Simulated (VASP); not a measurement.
A run of VASP 6.6.1 is set up as follows.

Contents of INCAR:

```
SYSTEM = C41O
PREC = Accurate
ENCUT = 520
EDIFF = 1E-6
ISMEAR = 0
SIGMA = 0.05
LREAL = Auto
LASPH = .True.
NELM = 80
ALGO = Normal
ISIF = 2
LWAVE = .False.
LCHARG = .True.
LDIPOL = .True.
IDIPOL = 3
DIPOL = 0.5 0.5 0.285
GGA = PE
IVDW = 12
LELF = .True.
LVHAR = .True.
LVACPOTAV = .True.
NBANDS = 112
LUSENCCL = .False.
```

File KPOINTS:

```
Automatic mesh
0
Gamma
  4 4 1
  0 0 0
```

File POSCAR:

```
C41O
1.0
    7.2946484380      0.0000000000      0.0000000000
   -3.3317658956      7.8620301879      0.0000000000
    0.0000000000      0.0000000000     23.5809581711
C O
41 1
Direct
    0.2500899670      0.1666966556      0.1696283913
    0.2500899670      0.6666966556      0.1696283913
    0.7500899670      0.1666966556      0.1696283913
    0.7500899670      0.6666966556      0.1696283913
    0.2499100331      0.3333033444      0.1696283913
    0.2499100331      0.8333033444      0.1696283913
    0.7499100330      0.3333033444      0.1696283913
    0.7499100331      0.8333033444      0.1696283913
    0.2500899670      0.4166966557      0.2218942371
    0.2500899670      0.9166966557      0.2218942371
    0.7500899670      0.4166966557      0.2218942371
    0.7500899670      0.9166966557      0.2218942371
    0.2499100331      0.0833033444      0.2218942371
    0.2499100331      0.5833033444      0.2218942371
    0.7499100331      0.0833033444      0.2218942371
    0.7499100331      0.5833033444      0.2218942371
    0.2500106166      0.1676584830      0.2741412246
    0.2500106166      0.6676584830      0.2741412246
    0.7500106166      0.1676584830      0.2741412246
    0.7500106166      0.6676584830      0.2741412246
    0.2499893834      0.3323415170      0.2741412246
    0.2499893834      0.8323415170      0.2741412246
    0.7499893834      0.3323415170      0.2741412246
    0.7499893834      0.8323415170      0.2741412246
    0.2500643137      0.4183240206      0.3266192408
    0.2500643137      0.9183240206      0.3266192408
    0.7500643137      0.4183240206      0.3266192408
    0.7500643137      0.9183240206      0.3266192408
    0.2499356863      0.0816759794      0.3266192408
    0.2499356863      0.5816759794      0.3266192408
    0.7499356863      0.0816759794      0.3266192408
    0.7499356863      0.5816759794      0.3266192408
    0.2498811848      0.1772167637      0.3744953071
    0.2498811848      0.6772167637      0.3744953071
    0.7498811848      0.1772167637      0.3744953071
    0.7498811848      0.6772167637      0.3744953071
    0.2501188152      0.3227832363      0.3744953071
    0.2501188152      0.8227832363      0.3744953071
    0.7501188152      0.3227832363      0.3744953071
    0.7501188152      0.8227832363      0.3744953071
    0.2498811848      0.3022167637      0.5377626337
    0.2498811848      0.3022167637      0.4889944712
```

Potentials or basis: VASP PAW PBE potentials, release 64 (C, O).

The run is started by

```sh
$ cat potpaw_PBE.64/C/POTCAR potpaw_PBE.64/O/POTCAR > POTCAR
$ mpirun -np 1 vasp_std > vasp.out
```

**Question.** Predict the band gap on the k mesh.

**Answer.** 0.01 eV (least direct gap 0.03 eV).

**Question.** Predict the largest force.

**Answer.** 6.700 eV/Å.

Forces in eV/Å, atoms in the order of the input:
```
C   -2.579  6.085  1.100
C   -2.575  6.075  1.104
C   -2.575  6.075  1.103
C   -2.574  6.075  1.103
C    2.579 -6.084  1.100
C    2.575 -6.075  1.103
C    2.575 -6.075  1.103
C    2.574 -6.075  1.103
C   -0.160  0.379 -1.155
C   -0.162  0.382 -1.158
C   -0.161  0.381 -1.156
C   -0.161  0.381 -1.156
C    0.158 -0.372 -1.156
C    0.161 -0.381 -1.158
C    0.161 -0.381 -1.156
C    0.161 -0.381 -1.156
C    0.012 -0.027 -0.007
C    0.000  0.000  0.016
C    0.002 -0.005  0.019
C    0.003 -0.005  0.018
C   -0.001  0.002  0.001
C    0.001 -0.001  0.018
C   -0.003  0.005  0.019
C   -0.002  0.005  0.018
C    0.007  0.008  0.030
C   -0.002  0.031 -0.015
C    0.001  0.023 -0.015
C    0.001  0.024 -0.014
C   -0.035  0.057 -0.023
C   -0.001 -0.023 -0.023
C   -0.001 -0.023 -0.014
C   -0.001 -0.023 -0.014
C    0.053 -0.122 -0.108
C    0.034 -0.077  0.056
C    0.040 -0.087  0.054
C    0.037 -0.089  0.054
C    0.005 -0.013 -0.338
C   -0.033  0.075  0.047
C   -0.040  0.088  0.056
C   -0.037  0.088  0.051
C   -0.001 -0.010 -0.653
O   -0.038  0.088  1.204
```

Run time: the PBE+D3(BJ) single point behind this (42 atoms in its input) took 4.4 min (wall time) on one NVIDIA H100 GPU, with one MPI rank of AMD EPYC 7R13 (Zen 3). The host and GPU were shared with other jobs, which can slow a run.
